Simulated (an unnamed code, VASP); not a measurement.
# One calculation of NbSnSe4, two programs

```
Nb Sn Se
1.0
     0.00000    4.31639    4.31639
     4.31639    0.00000    4.31639
     4.31639    4.31639    0.00000
Nb Sn Se
1 1 4
Cartesian
  6.4746 6.4746 6.4746
  0.0000 0.0000 0.0000
  3.2384 5.3944 5.3944
  3.2384 3.2384 3.2384
  5.3944 3.2384 5.3944
  5.3944 5.3944 3.2384
```

Change from the starting cell: species swapped into the HfTaV4 type (F-43m, No. 216).

Alike in both runs: task relaxation of cell and atoms; functional PBE; k mesh 3 × 3 × 3; occupations gaussian, width 0.15 eV; no spin polarisation.

```csv
,VASP,unnamed code
version,VASP 6.6.1,unnamed code
potentials or method,"VASP PAW PBE potentials, release 64 (Nb_sv, Sn_d, Se), cutoff 500 eV","scalar-relativistic, plane waves, PAW"
valence electrons in the cell,51,91
```

The unnamed code gave:

* gap on the k mesh at the Fermi level, each at its own relaxed structure (eV): none
* relaxed volume (Å³/atom): 21.54
* relaxed cell length with the largest relative difference (Å): 5.675

Q: Which values does VASP return?

A: gap on the k mesh at the Fermi level, each at its own relaxed structure (eV): none; relaxed volume (Å³/atom): 21.40; relaxed cell length with the largest relative difference (Å): 5.663.

A gap of «none» marks a metal or a gap that the smearing closes. VASP's potentials hold 51 valence electrons a cell and the unnamed code's 91, so a difference there can come from the potentials and not from the codes.

The k mesh is coarse, so the values compare programs but aren't converged. Noted on VASP's run: the volume moved by over 15 %.

Run times:

|  | VASP | unnamed code |
| --- | --- | --- |
| wall time | not given | 20 s |
| run on | 1 core | 1 thread |
| processor | Intel Xeon Platinum 8488C (Sapphire Rapids) | Arm Neoverse V1 |
| launch command | `mpirun -np 1 vasp_std > vasp.out` | `dft run input.yaml --threads 1 --pin off --max-ram 2560MiB --backend cpu --events-out ev --progress --plain --runs-dir out` |

Each time is that of a single run on a shared host, so it is rough. The unnamed code's time covers its whole relaxation, of 5 steps. The unnamed code was a development build.
